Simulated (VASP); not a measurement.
MnS, 4 atoms in the cell. Symmetry: Fm-3m, No. 225, cubic system. The conventional cell has a = 5.309 Å, b = 5.309 Å, c = 5.309 Å, α = 90.00°, β = 90.00°, γ = 90.00°. Mn (site symmetry m-3m) has 6 S at 2.65 Å within 3.5 Å. Within 3.5 Å of S (site symmetry m-3m) lie 6 Mn at 2.65 Å. 

| Property | Result |
| --- | --- |
| Program | VASP 6.6.1 |
| Task | single point |
| Functional | PBE |
| Potentials or basis | VASP PAW PBE potentials, release 64 (Mn_pv, S) |
| Cutoff | 520 eV |
| k mesh | 4 × 4 × 3 |
| Occupations | gaussian, width 0.05 eV |
| Spin | collinear spin, antiferromagnetic start |
| Starting moments | [5.0, -5.0, 0.0, 0.0] μB |
| Hubbard terms | Mn d U = 3.9 eV |
| Dipole correction | no |
| Further INCAR settings | ALGO = Normal; EDIFF = 1e-06; NBANDS = 31 |

Potentials or basis: VASP PAW PBE potentials, release 64 (Mn_pv, S).

Launch:

```bash
$ cat potpaw_PBE.64/Mn_pv/POTCAR potpaw_PBE.64/S/POTCAR > POTCAR
$ mpirun -np 1 vasp_std > vasp.out
```

Hardware: 1 thread of Intel(R) Xeon(R) 6975P-C (Granite Rapids), on a shared host.

Estimate the wall time of this run.

Run time: 24 s on 1 thread of Intel(R) Xeon(R) 6975P-C (Granite Rapids) (shared host), peak memory 0.21 GiB. Counts: scf iterations 15, k points 12.
